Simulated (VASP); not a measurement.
# TaTe in VASP: notebook, part 2 of 2

VASP 6.6.1.

## Step 3: Single point, PBE, collinear spin (atoms moved at random and the cell strained at random)

Input file INCAR:

```
PREC = Accurate ; ENCUT = 520
EDIFF = 1E-7 ; ISMEAR = 0
SIGMA = 0.05 ; LREAL = F
LASPH = T ; NELM = 150
ALGO = Normal ; ISIF = 2
LWAVE = F ; LCHARG = F
ISPIN = 2 ; MAGMOM = 0.13 0
LORBIT = 11 ; LMAXMIX = 4
GGA = PE ; NBANDS = 20
```

Input file KPOINTS:

```
regular mesh
0
Gamma
  10 10 10
```

Input file POSCAR:

```
TaTe
1.0
   -0.0135281831      2.8492700976      2.8375859755
    2.8724460636     -0.0335658289      2.8576236213
    2.8308680063      2.8277296861      0.0080122284
Ta Te
1 1
Direct
    0.5009484615      0.5127938376      0.4896464107
   -0.0009484615     -0.0127938376      0.0103535893
```

Potentials or basis: VASP PAW PBE potentials, release 64 (Ta_pv, Te).

Run with:

```
> cat potpaw_PBE.64/Ta_pv/POTCAR potpaw_PBE.64/Te/POTCAR > POTCAR
> mpirun -np 1 vasp_std > vasp.out
```

OUTCAR:

```text
PREC = Accurate
   ENCUT = 520
   EDIFF = 1E-7
   ISMEAR = 0
   LREAL = F
   LASPH = T
   NELM = 150
   ISIF = 2
   ISPIN = 2
   LORBIT = 11
   GGA = PE

 ion  position               nearest neighbor table
   1  0.501  0.513  0.490-   2 2.77   2 2.80   2 2.84   2 2.88   2 2.91   2 2.92
   2  0.999  0.987  0.010-   1 2.77   1 2.80   1 2.84   1 2.88   1 2.91   1 2.92

  LATTYP: Found a triclinic cell.
 ALAT       =     4.0121741315
 B/A-ratio  =     1.0167092646
 C/A-ratio  =     0.9972751198
 COS(alpha) =     0.0011084465
 COS(beta)  =     0.4963677993
 COS(gamma) =     0.5018937415

  Lattice vectors:

 A1 = (  -2.8443961894,   0.0215404115,   2.8295737471)
 A2 = (  -2.8859742467,   2.8828359265,  -0.0200376458)
 A3 = (  -2.8308680063,  -2.8277296861,  -0.0080122284)

Analysis of symmetry for initial positions (statically):
=====================================================================
 Subroutine PRICEL returns:
[... 756 lines left out ...]
      4      -6.0077      1.00000
      5       6.1495      1.00000
      6       6.3113      1.00000
[... 541 lines left out ...]
     19      20.8210      0.00000
     20      21.2765      0.00000

 [... further k-points ...]

------------------------ aborting loop because EDIFF is reached ----------------------------------------

  FORCE on cell =-STRESS in cart. coord.  units (eV):
  Direction    XX          YY          ZZ          XY          YZ          ZX
  --------------------------------------------------------------------------------------
  -------------------------------------------------------------------------------------
  Total       -0.2917296     -0.0730379      0.3066041     -0.1397255      0.0184482      0.0613596
  in kB      -10.0709449     -2.5213790     10.5844352     -4.8235352      0.6368593      2.1182241
  external PRESSURE =      -0.6692962 kB  Pullay stress =       0.0000000 kB

 VOLUME and BASIS-vectors are now :
 -----------------------------------------------------------------------------
  energy-cutoff  :      520.00
  volume of cell :       46.41
      direct lattice vectors                 reciprocal lattice vectors
    -0.013528183  2.849270098  2.837585976    -0.174115120  0.173806669  0.177059796
     2.872446064 -0.033565829  2.857623621     0.172396583 -0.173082685  0.174617275
     2.830868006  2.827729686  0.008012228     0.177487841  0.176455406 -0.176335811

 POSITION                                       TOTAL-FORCE (eV/Angst)
 -----------------------------------------------------------------------------------
      2.85232      2.79471      2.89078        -0.063389      0.156208     -0.246406
      2.85149      2.84271      5.65604         0.063389     -0.156208      0.246406
 -----------------------------------------------------------------------------------
    total drift:                                0.000131      0.000006     -0.000020

  FREE ENERGIE OF THE ION-ELECTRON SYSTEM (eV)
  ---------------------------------------------------
  free  energy   TOTEN  =       -13.3362433396 eV

  energy  without entropy=      -13.3317354926  energy(sigma->0) =      -13.33398942

 total charge

# of ion       s       p       d       tot
------------------------------------------
    1        0.284   6.061   2.414   8.759
    2        1.327   2.038   0.129   3.494
--------------------------------------------------
tot          1.611   8.099   2.543  12.253

 magnetization (x)

# of ion       s       p       d       tot
------------------------------------------
    1        0.005   0.001   0.079   0.085
    2        0.000  -0.004   0.004   0.001
--------------------------------------------------
tot          0.005  -0.003   0.083   0.086
```

OSZICAR:

```text
N       E                     dE             d eps       ncg     rms          rms(c)
DAV:   1     0.105817997774E+03    0.10582E+03   -0.76880E+03 40376   0.737E+02
DAV:   2    -0.104130457585E+02   -0.11623E+03   -0.11130E+03 49180   0.222E+02
DAV:   3    -0.138122419855E+02   -0.33992E+01   -0.33383E+01 49376   0.336E+01
DAV:   4    -0.138423481833E+02   -0.30106E-01   -0.30089E-01 47832   0.354E+00
DAV:   5    -0.138428705984E+02   -0.52242E-03   -0.52240E-03 49596   0.456E-01    0.109E+01
DAV:   6    -0.133545958167E+02    0.48827E+00   -0.57663E-01 46776   0.584E+00    0.507E+00
DAV:   7    -0.133400572525E+02    0.14539E-01   -0.77590E-02 48292   0.145E+00    0.226E+00
DAV:   8    -0.133364276273E+02    0.36296E-02   -0.91289E-03 46200   0.440E-01    0.337E-01
DAV:   9    -0.133362915827E+02    0.13604E-03   -0.74327E-04 47236   0.157E-01    0.171E-01
DAV:  10    -0.133362355908E+02    0.55992E-04   -0.62382E-05 47220   0.427E-02    0.873E-02
DAV:  11    -0.133362443888E+02   -0.87980E-05   -0.45674E-05 47712   0.443E-02    0.160E-02
DAV:  12    -0.133362442870E+02    0.10183E-06   -0.43956E-06 47244   0.159E-02    0.830E-03
DAV:  13    -0.133362435429E+02    0.74410E-06   -0.90119E-07 48248   0.740E-03    0.473E-03
DAV:  14    -0.133362432892E+02    0.25368E-06   -0.22779E-07 46952   0.289E-03    0.327E-03
DAV:  15    -0.133362433396E+02   -0.50382E-07   -0.16075E-07 41456   0.255E-03
   1 F= -.13336243E+02 E0= -.13333989E+02  d E =-.450785E-02  mag=     0.1206
```

stdout:

```text
POSCAR found type information on POSCAR TaTe
 POSCAR found :  2 types and       2 ions
 scaLAPACK will be used
 LDA part: xc-table for (Slater+PW92), standard interpolation
 POSCAR, INCAR and KPOINTS ok, starting setup
 FFT: planning ... GRIDC
 FFT: planning ... GRID_SOFT
 FFT: planning ... GRID
 WAVECAR not read
 entering main loop
```

Wall time 19 min (1 thread of Oxide Virtual Turin-like, shared host); peak memory 0.71 GiB.

Results:

```yaml
Free_energy: -13.3362 eV
Pressure: -0.1 GPa
Largest_force: 0.299 eV/Å
Net_moment: 0.12 μB per cell
Site_moments: Ta +0.09; Te +0.00 μB
Valence_electrons_inside_the_program's_atomic_spheres: Ta 8.76; Te 3.49
```

Forces in eV/Å, atoms in the order of the input:
```
Ta  -0.063  0.156 -0.246
Te   0.063 -0.156  0.246
```

Levels at points of the mesh, in eV from the Fermi level:
Spin up:
```tsv
k point	band 4	band 5	band 6	band 7	band 8	band 9	band 10	band 11	band 12	band 13
(0.00, 0.00, 0.00)	-14.26	-2.12	-1.95	-1.91	-1.42	-1.30	-1.20	-0.91	-0.78	1.95
(0.50, 0.00, 0.00)	-12.48	-7.75	-4.82	-4.71	0.24	0.40	0.50	1.87	4.39	4.47
(0.00, 0.50, 0.00)	-12.53	-7.77	-4.76	-4.69	0.27	0.35	0.45	1.99	4.59	4.62
(0.50, 0.50, 0.00)	-12.75	-6.00	-3.71	-3.47	-2.93	-0.49	-0.13	1.06	1.06	2.61
(0.00, 0.00, 0.50)	-12.44	-7.72	-4.88	-4.81	0.32	0.41	0.55	1.81	4.32	4.51
(0.50, 0.00, 0.50)	-12.76	-6.01	-3.68	-3.52	-2.87	-0.47	-0.14	1.07	1.07	2.61
(0.00, 0.50, 0.50)	-12.76	-6.02	-3.70	-3.53	-2.83	-0.47	-0.14	1.07	1.08	2.61
(0.50, 0.50, 0.50)	-12.46	-7.74	-4.86	-4.76	0.29	0.38	0.55	1.82	4.29	4.50
```
Spin down:
```
           k point  band 6  band 7  band 8  band 9  band 10  band 11
(0.00, 0.00, 0.00)   -1.93   -1.89   -1.36   -1.25    -1.15    -0.84
(0.50, 0.00, 0.00)   -4.79   -4.67    0.31    0.47     0.57     1.89
(0.00, 0.50, 0.00)   -4.72   -4.65    0.34    0.42     0.52     2.02
(0.50, 0.50, 0.00)   -3.70   -3.45   -2.88   -0.42    -0.05     1.13
(0.00, 0.00, 0.50)   -4.85   -4.78    0.39    0.48     0.61     1.83
(0.50, 0.00, 0.50)   -3.66   -3.51   -2.83   -0.41    -0.06     1.14
(0.00, 0.50, 0.50)   -3.68   -3.52   -2.79   -0.40    -0.06     1.14
(0.50, 0.50, 0.50)   -4.83   -4.73    0.36    0.45     0.61     1.84
```

Caveat: the cell differs from its parent crystal (atoms moved at random and the cell strained at random); spin-orbit coupling is left out, which moves the levels of the heavy elements.
